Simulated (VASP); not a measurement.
# Ti3H: single point with PBE

System: Ti3H, a slab with vacuum.

```
CELL_PARAMETERS angstrom
4.60374 0.00000 0.00000
-2.30187 3.98696 0.00000
0.00000 0.00000 22.49682
ATOMIC_POSITIONS crystal
Ti 0.66667 0.33333 0.17780
Ti 0.33333 0.66667 0.21957
Ti 0.00000 0.00000 0.26135
Ti 0.66667 0.33333 0.29805
Ti 0.33333 0.66667 0.33046
Ti 0.00000 0.00000 0.37769
H 0.27571 0.72429 0.51104
H 0.39096 0.60904 0.51104
```

```
Program             : VASP 6.6.1
Task                : single point
Functional          : PBE
Potentials or basis : VASP PAW PBE potentials, release 64 (Ti_sv, H)
Cutoff              : 520 eV
k mesh              : 6 × 6 × 1
Occupations         : gaussian, width 0.1 eV
Spin                : no spin polarisation
```

| Item | Value |
| --- | --- |
| Largest force | 3.484 eV/Å |
| Band gap on the k mesh | zero (bands 37 and 38 overlap by 0.25 eV) |

Forces on the atoms (eV/Å):
```
Ti   0.002 -0.001  0.137
Ti  -0.002  0.001  0.497
Ti  -0.001  0.001 -0.560
Ti   0.000  0.000 -0.022
Ti   0.001  0.000 -0.011
Ti  -0.016  0.009 -0.094
H    3.017 -1.742  0.028
H   -3.001  1.732  0.025
```

Levels at points of the mesh, in eV from the Fermi level:
| k point | band 34 | band 35 | band 36 | band 37 | band 38 | band 39 | band 40 | band 41 |
| --- | --- | --- | --- | --- | --- | --- | --- | --- |
| (0.00, 0.00, 0.00) | -0.45 | -0.45 | -0.17 | -0.17 | -0.13 | 0.04 | 0.04 | 0.55 |
| (0.50, 0.00, 0.00) | -0.37 | -0.31 | -0.27 | -0.11 | 0.05 | 0.11 | 0.40 | 0.60 |
| (0.50, 0.50, 0.00) | -0.37 | -0.32 | -0.27 | -0.11 | 0.05 | 0.11 | 0.40 | 0.56 |

It took 8.5 min on 1 thread of Intel(R) Xeon(R) 6975P-C (Granite Rapids) (shared host), peak memory 0.56 GiB.
